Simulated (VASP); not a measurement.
A run of VASP 6.6.1:

The input INCAR:

```
SYSTEM = CmP
PREC = Accurate
ENCUT = 500
EDIFF = 1E-6
ISMEAR = 0
SIGMA = 0.05
LREAL = .FALSE.
LASPH = .TRUE.
NELM = 200
ALGO = Normal
ISIF = 2
LWAVE = .FALSE.
LCHARG = .FALSE.
ISPIN = 2
MAGMOM = 7.23 0
LORBIT = 11
LMAXMIX = 6
NBANDS = 22
GGA_COMPAT = .FALSE.
```

The input KPOINTS:

```
regular mesh
0
G
  10 10 10
  0 0 0
```

Contents of POSCAR:

```
CmP
1.0
    3.8400027248      0.0000000000      0.0000000000
   -1.9200013624      3.3255399103      0.0000000000
    0.0000000000      0.0000000000      3.5260839329
Cm P
1 1
Direct
    0.0000000000      0.0000000000      0.0000000000
    0.6666666667      0.3333333333      0.5000000000
```

Potentials or basis: VASP PAW LDA potentials, release 64 (Cm, P).

The run is started by

```console
$ cat potpaw_LDA.64/Cm/POTCAR potpaw_LDA.64/P/POTCAR > POTCAR
$ mpirun -np 1 vasp_std > vasp.out
```

Hardware: 1 thread of Intel Xeon 8259CL, with other jobs on the host.

**Question.** How long does it take, and how much memory?

**Answer.** Wall time 6.7 min on 1 thread of Intel Xeon 8259CL, on a shared host, peak memory 0.26 GiB. Counts: scf iterations 21, k points 84.
